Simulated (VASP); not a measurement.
# Si3Te (Pm-3m) in VASP: notebook

Si3Te is run at these levels: r2SCAN; tasks: single point, relaxation of cell and atoms.

Program: VASP 6.6.1. These are calculated values, not measurements. Logs are shortened: lines on timing, memory, paths and dates and some standing lists are left out, and cuts for length are marked.

**1. The cell of the first run**

It takes space group Pm-3m (No. 221, cubic). The conventional cell has a = 4.240 Å, b = 4.240 Å, c = 4.240 Å, α = 90.00°, β = 90.00°, γ = 90.00°. Within 3.9 Å of Si (site symmetry 4/mmm) lie 8 Si at 3.00 Å and 4 Te at 3.00 Å. Within 3.9 Å of Te (site symmetry m-3m) lie 12 Si at 3.00 Å.

**2. Single point, r2SCAN**

The input, POSCAR:

```
Si3Te
1.0
    4.2396159915      0.0000000000      0.0000000000
    0.0000000000      4.2396159915      0.0000000000
    0.0000000000      0.0000000000      4.2396159915
Si Te
3 1
Direct
    0.0000000000      0.5000000000      0.5000000000
    0.5000000000      0.0000000000      0.5000000000
    0.5000000000      0.5000000000      0.0000000000
    0.0000000000      0.0000000000      0.0000000000
```

The input, INCAR.step1:

```
SYSTEM = Si3Te
PREC     = Accurate       ! precision mode
ENCUT    = 550            ! plane-wave cutoff, eV
ISMEAR   = -1             ! smearing method
SIGMA    = 0.1            ! smearing width, eV
LREAL    = .FALSE.        ! projectors in reciprocal space
LASPH    = .TRUE.         ! aspherical terms in the spheres
NELM     = 120            ! most SCF steps
NBANDS   = 17             ! bands
GGA      = PE             ! functional
ALGO     = Normal         ! electronic algorithm
EDIFF    = 1E-5           ! SCF threshold, eV
LWAVE    = .TRUE.         ! write WAVECAR
LCHARG   = .FALSE.        ! write CHGCAR
GGA_COMPAT= .FALSE.
```

The input, INCAR.step2:

```
SYSTEM = Si3Te
PREC     = Accurate       ! precision mode
ENCUT    = 550            ! plane-wave cutoff, eV
EDIFF    = 1E-6           ! SCF threshold, eV
ISMEAR   = -1             ! smearing method
SIGMA    = 0.1            ! smearing width, eV
LREAL    = .FALSE.        ! projectors in reciprocal space
LASPH    = .TRUE.         ! aspherical terms in the spheres
NELM     = 120            ! most SCF steps
ALGO     = Normal         ! electronic algorithm
ISIF     = 2              ! what is computed and relaxed
LWAVE    = .FALSE.        ! write WAVECAR
LCHARG   = .FALSE.        ! write CHGCAR
METAGGA  = R2SCAN         ! meta-GGA
LMIXTAU  = .TRUE.       
NBANDS   = 17             ! bands
ISTART   = 1            
GGA_COMPAT= .FALSE.
```

The input, KPOINTS:

```
Automatic mesh
0
G
  4 4 4
  0 0 0
```

Potentials or basis: VASP PAW PBE potentials, release 64 (Si, Te).

Launch:

```
$ cat potpaw_PBE.64/Si/POTCAR potpaw_PBE.64/Te/POTCAR > POTCAR
$ cp INCAR.step1 INCAR
$ mpirun -np 1 vasp_std > vasp.out
$ cp INCAR.step2 INCAR
$ mpirun -np 1 vasp_std > vasp.out
```

OUTCAR:

```text
SYSTEM = Si3Te
   PREC = Accurate
   ENCUT = 550
   EDIFF = 1E-6
   ISMEAR = -1
   LREAL = .FALSE.
   LASPH = .TRUE.
   NELM = 120
   ISIF = 2
   METAGGA = R2SCAN
   ISTART = 1

 ion  position               nearest neighbor table
   1  0.000  0.500  0.500-   2 3.00   3 3.00   4 3.00   3 3.00   4 3.00   2 3.00   4 3.00   4 3.00
                             2 3.00   3 3.00   3 3.00   2 3.00
   2  0.500  0.000  0.500-   1 3.00   3 3.00   4 3.00   3 3.00   4 3.00   1 3.00   3 3.00   3 3.00
                             1 3.00   4 3.00   4 3.00   1 3.00
   3  0.500  0.500  0.000-   1 3.00   2 3.00   4 3.00   1 3.00   2 3.00   2 3.00   4 3.00   2 3.00
                             1 3.00   4 3.00   1 3.00   4 3.00
   4  0.000  0.000  0.000-   1 3.00   2 3.00   3 3.00   1 3.00   2 3.00   1 3.00   3 3.00   1 3.00
                             2 3.00   3 3.00   2 3.00   3 3.00

  LATTYP: Found a simple cubic cell.
 ALAT       =     4.2396159915

  Lattice vectors:

 A1 = (   4.2396159915,   0.0000000000,   0.0000000000)
 A2 = (   0.0000000000,   4.2396159915,   0.0000000000)
 A3 = (   0.0000000000,   0.0000000000,   4.2396159915)

Analysis of symmetry for initial positions (statically):
=====================================================================
 Subroutine PRICEL returns:
 Original cell was already a primitive cell.

 Routine SETGRP: Setting up the symmetry group for a
 simple cubic supercell.

 Subroutine GETGRP returns: Found 48 space group operations
 (whereof 48 operations were pure point group operations)
 out of a pool of 48 trial point group operations.

The static configuration has the point symmetry O_h .

Analysis of symmetry for dynamics (positions and initial velocities):
=====================================================================
 Subroutine PRICEL returns:
 Original cell was already a primitive cell.

 Routine SETGRP: Setting up the symmetry group for a
 simple cubic supercell.

 Subroutine GETGRP returns: Found 48 space group operations
 (whereof 48 operations were pure point group operations)
 out of a pool of 48 trial point group operations.

The dynamic configuration has the point symmetry O_h .

 Subroutine INISYM returns: Found 48 space group operations
 (whereof 48 operations are pure point group operations),
 and found     1 'primitive' translations

----------------------------------------------------------------------------------------

                                     Primitive cell

  volume of cell :      76.2043

  direct lattice vectors                    reciprocal lattice vectors
     4.239615992  0.000000000  0.000000000     0.235870419  0.000000000  0.000000000
     0.000000000  4.239615992  0.000000000     0.000000000  0.235870419  0.000000000
     0.000000000  0.000000000  4.239615992     0.000000000  0.000000000  0.235870419

  length of vectors
     4.239615992  4.239615992  4.239615992     0.235870419  0.235870419  0.235870419

  position of ions in fractional coordinates (direct lattice)
     0.000000000  0.500000000  0.500000000
     0.500000000  0.000000000  0.500000000
     0.500000000  0.500000000  0.000000000
     0.000000000  0.000000000  0.000000000

  ion indices of the primitive-cell ions
   primitive index   ion index
                 1           1
                 2           2
                 3           3
                 4           4

----------------------------------------------------------------------------------------

 KPOINTS: Automatic mesh

Automatic generation of k-mesh.
 Grid dimensions read from file:
 generate k-points for:    4    4    4

 Generating k-lattice:

  Cartesian coordinates                     Fractional coordinates (reciprocal lattice)
     0.058967605  0.000000000  0.000000000     0.250000000  0.000000000  0.000000000
     0.000000000  0.058967605  0.000000000     0.000000000  0.250000000  0.000000000
     0.000000000  0.000000000  0.058967605     0.000000000  0.000000000  0.250000000

  Length of vectors
     0.058967605  0.058967605  0.058967605

[... 49 lines left out ...]
 cond. band min:       9.0792065182   @ k =   0.5000   0.2500   0.2500
 fundamental gap:      0.1427409240
 Fermi energy:         9.0592899155

 k-point     1 :       0.0000    0.0000    0.0000
  band No.  band energies     occupation
      1      -6.2809      2.00000
      2       1.0447      2.00000
      3       2.9957      2.00000
      4       2.9957      2.00000
      5       2.9957      2.00000
      6       3.6907      2.00000
[... 9 lines left out ...]
     16      13.4220      0.00000
     17      14.2870      0.00000

 k-point     2 :       0.2500    0.0000    0.0000
  band No.  band energies     occupation
      1      -5.8382      2.00000
      2      -0.9509      2.00000
      3       2.4110      2.00000
      4       3.4913      2.00000
      5       3.4913      2.00000
      6       4.0525      2.00000
[... 9 lines left out ...]
     16      14.9152      0.00000
     17      15.0345      0.00000

 k-point     3 :       0.5000    0.0000    0.0000
  band No.  band energies     occupation
      1      -5.1046      2.00000
      2      -2.6403      2.00000
      3       2.7637      2.00000
      4       4.4531      2.00000
      5       4.4531      2.00000
      6       4.5865      2.00000
[... 9 lines left out ...]
     16      13.0384      0.00000
     17      15.3770      0.00000

 k-point     4 :       0.2500    0.2500    0.0000
  band No.  band energies     occupation
      1      -5.4110      2.00000
      2      -0.8892      2.00000
      3       0.2318      2.00000
      4       3.2074      2.00000
      5       3.9847      2.00000
      6       5.2898      2.00000
[... 9 lines left out ...]
     16      14.9267      0.00000
     17      16.8143      0.00000
[... 63 lines left out ...]
      1      -4.3766      2.00000
      2      -1.5854      2.00000
      3       0.5669      2.00000
      4       2.1680      2.00000
      5       2.5294      2.00000
      6       3.3137      2.00000
[... 9 lines left out ...]
     16      13.8524      0.00000
     17      17.3397      0.00000

 k-point     9 :       0.5000    0.5000    0.2500
  band No.  band energies     occupation
      1      -3.8908      2.00000
      2      -0.2860      2.00000
      3      -0.2860      2.00000
      4       0.3083      2.00000
      5       2.9466      2.00000
      6       3.9885      2.00000
[... 9 lines left out ...]
     16      15.0675      0.00000
     17      18.1148      0.00000

 k-point    10 :       0.5000    0.5000    0.5000
  band No.  band energies     occupation
      1      -3.5273      2.00000
      2       1.1452      2.00000
      3       1.1452      2.00000
      4       1.1452      2.00000
      5       1.5368      2.00000
      6       1.5368      2.00000
[... 9 lines left out ...]
     16      15.5187      0.00000
     17      18.9799      0.00000

------------------------ aborting loop because EDIFF is reached ----------------------------------------

  FORCE on cell =-STRESS in cart. coord.  units (eV):
  Direction    XX          YY          ZZ          XY          YZ          ZX
  --------------------------------------------------------------------------------------
  -------------------------------------------------------------------------------------
  Total        0.0249830      0.0249830      0.0249830     -0.0000000     -0.0000000      0.0000000
  in kB        0.5252618      0.5252618      0.5252618     -0.0000000     -0.0000000      0.0000000
  external PRESSURE =       0.5252618 kB  Pullay stress =       0.0000000 kB

 VOLUME and BASIS-vectors are now :
 -----------------------------------------------------------------------------
  energy-cutoff  :      550.00
  volume of cell :       76.20
      direct lattice vectors                 reciprocal lattice vectors
     4.239615992  0.000000000  0.000000000     0.235870419  0.000000000  0.000000000
     0.000000000  4.239615992  0.000000000     0.000000000  0.235870419  0.000000000
     0.000000000  0.000000000  4.239615992     0.000000000  0.000000000  0.235870419

 POSITION                                       TOTAL-FORCE (eV/Angst)
 -----------------------------------------------------------------------------------
      0.00000      2.11981      2.11981         0.000000      0.000000      0.000000
      2.11981      0.00000      2.11981         0.000000      0.000000      0.000000
      2.11981      2.11981      0.00000         0.000000      0.000000      0.000000
      0.00000      0.00000      0.00000         0.000000      0.000000      0.000000
 -----------------------------------------------------------------------------------
    total drift:                               -0.000000     -0.000000     -0.000000

  FREE ENERGIE OF THE ION-ELECTRON SYSTEM (eV)
  ---------------------------------------------------
  free  energy   TOTEN  =       -47.5712387971 eV

  energy  without entropy=      -47.4896468621  energy(sigma->0) =      -47.53044283
```

Wall time 47 s (1 thread of Intel Xeon (Emerald Rapids), shared host); peak memory 0.19 GiB.

What came out:

```yaml
Free_energy: -47.5712 eV
Pressure: 0.1 GPa
Band_gap_on_the_k_mesh: zero (bands 9 and 10 overlap by 6.56 eV)
```

Caveat: the k points lie up to 0.37 Å⁻¹ apart, too coarse for converged energies and pressures of a metal; the PAW data sets were made with another functional, which shifts forces and pressure a little; spin-orbit coupling is left out, which moves the levels of the heavy elements.

**3. Relaxation of cell and atoms, r2SCAN**

This run uses another cell than the first one, of 19.79 Å³/atom.

The input, POSCAR:

```
Si3Te
1.0
    4.2933760000      0.0000000000      0.0000000000
    0.0000000000      4.2933760000      0.0000000000
    0.0000000000      0.0000000000      4.2933760000
Si Te
3 1
Direct
    0.0000000000      0.5000000000      0.5000000000
    0.5000000000      0.0000000000      0.5000000000
    0.5000000000      0.5000000000      0.0000000000
    0.0000000000      0.0000000000      0.0000000000
```

The input, INCAR.step1:

```
PREC = Accurate
ENCUT = 550
ISMEAR = -1
SIGMA = 0.1
LREAL = F
LASPH = T
NELM = 120
GGA = PE
ALGO = Normal
EDIFF = 1E-5
LWAVE = T
LCHARG = F
GGA_COMPAT = F
IBRION = 2
ISIF = 3
EDIFFG = -0.005
NELMIN = 4
NSW = 100
```

The input, INCAR.step2:

```
PREC = Accurate
ENCUT = 550
EDIFF = 1E-7
ISMEAR = -1
SIGMA = 0.1
LREAL = F
LASPH = T
NELM = 120
ALGO = Normal
ISIF = 3
LWAVE = F
LCHARG = F
METAGGA = R2SCAN
LMIXTAU = T
IBRION = 2
NSW = 60
EDIFFG = -0.01
ISTART = 1
GGA_COMPAT = F
NELMIN = 4
```

The input, KPOINTS:

```
Automatic mesh
0
Gamma
  4 4 4
```

Potentials or basis: VASP PAW PBE potentials, release 64 (Si, Te).

Launch:

```
$ cat potpaw_PBE.64/Si/POTCAR potpaw_PBE.64/Te/POTCAR > POTCAR
$ cp INCAR.step1 INCAR
$ mpirun -np 1 vasp_std > vasp.out
$ cp INCAR.step2 INCAR
$ mpirun -np 1 vasp_std > vasp.out
```

Wall time 3.1 min (1 thread of Intel Xeon (Emerald Rapids), shared host); peak memory 0.23 GiB.

It converged, with:

- Free energy: -47.5714 eV
- Relaxed volume: 19.07 Å³/atom
- Relaxed cell: a = 4.241 Å, b = 4.241 Å, c = 4.241 Å, α = 90.00°, β = 90.00°, γ = 90.00°
- Space group after relaxing (to 0.1 Å): Pm-3m (No. 221)
- Energy gained by relaxing: 5.0 meV/atom
- Ionic steps: 3
- Pressure after relaxing: 0.0 GPa
- Band gap on the k mesh: zero (bands 9 and 10 overlap by 6.55 eV)

The path:
```tsv
step	energy change (eV)	largest force (eV/Å)	pressure (GPa)	volume (Å³)
1	0.0000	0.0000	-2.15	79.14
2	-0.0199	0.0000	0.11	76.14
3	-0.0200	0.0000	-0.01	76.27
```

Final structure:
```cif
data_structure
_symmetry_space_group_name_H-M 'P 1'
_symmetry_Int_Tables_number 1
_cell_length_a 4.2409
_cell_length_b 4.2409
_cell_length_c 4.2409
_cell_angle_alpha 90.000
_cell_angle_beta 90.000
_cell_angle_gamma 90.000
_cell_volume 76.27
loop_
_atom_site_label
_atom_site_type_symbol
_atom_site_fract_x
_atom_site_fract_y
_atom_site_fract_z
_atom_site_occupancy
Si1 Si 0.00000 0.50000 0.50000 1
Si2 Si 0.50000 0.00000 0.50000 1
Si3 Si 0.50000 0.50000 0.00000 1
Te1 Te 0.00000 0.00000 0.00000 1
```

Levels at points of the mesh, in eV from the Fermi level:
```
           k point  band 6  band 7  band 8  band 9  band 10  band 11
(0.00, 0.00, 0.00)   -5.37   -5.37    1.02    1.02     1.02     1.72
(0.50, 0.00, 0.00)   -4.48   -3.00   -3.00   -2.20    -1.49     2.91
(0.50, 0.50, 0.00)   -2.06   -1.85   -1.85   -1.12    -1.12    -0.87
(0.50, 0.50, 0.50)   -7.52   -7.52   -6.03    5.06     5.06     5.06
```

Caveat: the k points lie up to 0.37 Å⁻¹ apart in the final cell, too coarse for converged energies and pressures of a metal; the PAW data sets were made with another functional, which shifts forces and pressure a little; spin-orbit coupling is left out, which moves the levels of the heavy elements.

**4. Single point, r2SCAN**

The input, POSCAR:

```
Si3Te
1.0
    4.2396157420      0.0000000000      0.0000000000
    0.0000000000      4.2396157420      0.0000000000
    0.0000000000      0.0000000000      4.2396157420
Si Te
3 1
Direct
    0.0000000000      0.5000000000      0.5000000000
    0.5000000000      0.0000000000      0.5000000000
    0.5000000000      0.5000000000      0.0000000000
    0.0000000000      0.0000000000      0.0000000000
```

The input, INCAR.step1:

```
PREC = Accurate ; ENCUT = 550
ISMEAR = -1 ; SIGMA = 0.1
LREAL = F ; LASPH = T
NELM = 120 ; NBANDS = 17
GGA = PE ; ALGO = Normal
EDIFF = 1E-5 ; LWAVE = T
LCHARG = F ; GGA_COMPAT = F
```

The input, INCAR.step2:

```
PREC = Accurate ; ENCUT = 550
EDIFF = 1E-6 ; ISMEAR = -1
SIGMA = 0.1 ; LREAL = F
LASPH = T ; NELM = 120
ALGO = Normal ; ISIF = 2
LWAVE = F ; LCHARG = F
METAGGA = R2SCAN ; LMIXTAU = T
NBANDS = 17 ; ISTART = 1
GGA_COMPAT = F
```

The input, KPOINTS:

```
regular mesh
0
Gamma
  4 4 4
```

Launch:

```
$ cat potpaw_PBE.64/Si/POTCAR potpaw_PBE.64/Te/POTCAR > POTCAR
$ cp INCAR.step1 INCAR
$ mpirun -np 1 vasp_std > vasp.out
$ cp INCAR.step2 INCAR
$ mpirun -np 1 vasp_std > vasp.out
```

Wall time 64 s (1 thread of Intel Xeon 8481C, shared host); peak memory 0.19 GiB.

The run converged. Its results:

* Free energy: -47.5712 eV
* Pressure: 0.1 GPa
* Band gap on the k mesh: zero (bands 9 and 10 overlap by 6.56 eV)

Levels at points of the mesh, in eV from the Fermi level:
```
           k point  band 6  band 7  band 8  band 9  band 10  band 11
(0.00, 0.00, 0.00)   -5.37   -5.37    1.02    1.02     1.02     1.72
(0.50, 0.00, 0.00)   -4.47   -3.00   -3.00   -2.20    -1.50     2.91
(0.50, 0.50, 0.00)   -2.06   -1.85   -1.85   -1.12    -1.12    -0.87
(0.50, 0.50, 0.50)   -7.52   -7.52   -6.04    5.06     5.06     5.06
```

Caveat: the k points lie up to 0.37 Å⁻¹ apart, too coarse for converged energies and pressures of a metal; the PAW data sets were made with another functional, which shifts forces and pressure a little; spin-orbit coupling is left out, which moves the levels of the heavy elements.

**5. Relaxation of cell and atoms, r2SCAN**

This run uses another cell than the first one, of 19.79 Å³/atom.

The input, POSCAR:

```
Si3Te
1.0
    4.2933760000      0.0000000000      0.0000000000
    0.0000000000      4.2933760000      0.0000000000
    0.0000000000      0.0000000000      4.2933760000
Si Te
3 1
Direct
    0.0000000000      0.5000000000      0.5000000000
    0.5000000000      0.0000000000      0.5000000000
    0.5000000000      0.5000000000      0.0000000000
    0.0000000000      0.0000000000      0.0000000000
```

The input, INCAR.step1:

```
SYSTEM = Si3Te
PREC     = Accurate       ! precision mode
ENCUT    = 550            ! plane-wave cutoff, eV
ISMEAR   = -1             ! smearing method
SIGMA    = 0.1            ! smearing width, eV
LREAL    = .FALSE.        ! projectors in reciprocal space
LASPH    = .TRUE.         ! aspherical terms in the spheres
NELM     = 120            ! most SCF steps
GGA      = PE             ! functional
ALGO     = Normal         ! electronic algorithm
EDIFF    = 1E-5           ! SCF threshold, eV
LWAVE    = .TRUE.         ! write WAVECAR
LCHARG   = .FALSE.        ! write CHGCAR
GGA_COMPAT= .FALSE.      
IBRION   = 2              ! ionic algorithm
ISIF     = 3              ! what is computed and relaxed
EDIFFG   = -0.005         ! ionic threshold
NELMIN   = 4            
NSW      = 100            ! ionic steps
```

The input, INCAR.step2:

```
SYSTEM = Si3Te
PREC     = Accurate       ! precision mode
ENCUT    = 550            ! plane-wave cutoff, eV
EDIFF    = 1E-7           ! SCF threshold, eV
ISMEAR   = -1             ! smearing method
SIGMA    = 0.1            ! smearing width, eV
LREAL    = .FALSE.        ! projectors in reciprocal space
LASPH    = .TRUE.         ! aspherical terms in the spheres
NELM     = 120            ! most SCF steps
ALGO     = Normal         ! electronic algorithm
ISIF     = 3              ! what is computed and relaxed
LWAVE    = .FALSE.        ! write WAVECAR
LCHARG   = .FALSE.        ! write CHGCAR
METAGGA  = R2SCAN         ! meta-GGA
LMIXTAU  = .TRUE.       
IBRION   = 2              ! ionic algorithm
NSW      = 60             ! ionic steps
EDIFFG   = -0.01          ! ionic threshold
ISTART   = 1            
GGA_COMPAT= .FALSE.      
NELMIN   = 4
```

The input, KPOINTS:

```
Automatic mesh
0
G
  4 4 4
  0 0 0
```

Launch:

```
$ cat potpaw_PBE.64/Si/POTCAR potpaw_PBE.64/Te/POTCAR > POTCAR
$ cp INCAR.step1 INCAR
$ mpirun -np 1 vasp_std > vasp.out
$ cp INCAR.step2 INCAR
$ mpirun -np 1 vasp_std > vasp.out
```

Wall time 6.5 min (1 thread of Intel Xeon 8481C, shared host); peak memory 0.23 GiB.

The run converged. Its results:

| Item | Value |
| --- | --- |
| Free energy | -47.5714 eV |
| Relaxed volume | 19.07 Å³/atom |
| Relaxed cell | a = 4.241 Å, b = 4.241 Å, c = 4.241 Å, α = 90.00°, β = 90.00°, γ = 90.00° |
| Space group after relaxing (to 0.1 Å) | Pm-3m (No. 221) |
| Energy gained by relaxing | 5.0 meV/atom |
| Ionic steps | 3 |
| Pressure after relaxing | 0.0 GPa |
| Band gap on the k mesh | zero (bands 9 and 10 overlap by 6.55 eV) |

The path:
```csv
step,energy change (eV),largest force (eV/Å),pressure (GPa),volume (Å³)
1,0.0000,0.0000,-2.15,79.14
2,-0.0199,0.0000,0.11,76.14
3,-0.0200,0.0000,-0.01,76.27
```

Final structure:
```
Si Te
1.0
     4.24087    0.00000    0.00000
     0.00000    4.24087    0.00000
     0.00000    0.00000    4.24087
Si Te
3 1
Direct
  0.00000 0.50000 0.50000
  0.50000 0.00000 0.50000
  0.50000 0.50000 0.00000
  0.00000 0.00000 0.00000
```

Levels at points of the mesh, in eV from the Fermi level:
```tsv
k point	band 4	band 5	band 6	band 7	band 8	band 9	band 10	band 11	band 12	band 13
(0.00, 0.00, 0.00)	-6.06	-6.06	-5.37	-5.37	1.02	1.02	1.02	1.72	1.72	1.72
(0.50, 0.00, 0.00)	-4.60	-4.60	-4.48	-3.00	-3.00	-2.20	-1.49	2.91	2.91	3.06
(0.50, 0.50, 0.00)	-9.20	-3.28	-2.06	-1.85	-1.85	-1.12	-1.12	-0.87	-0.72	4.64
(0.50, 0.50, 0.50)	-7.91	-7.52	-7.52	-7.52	-6.03	5.06	5.06	5.06	5.88	5.88
```

Caveat: the k points lie up to 0.37 Å⁻¹ apart in the final cell, too coarse for converged energies and pressures of a metal; the PAW data sets were made with another functional, which shifts forces and pressure a little; spin-orbit coupling is left out, which moves the levels of the heavy elements.

The gap in the log of VASP goes by the Fermi energy; the results here count the filled bands.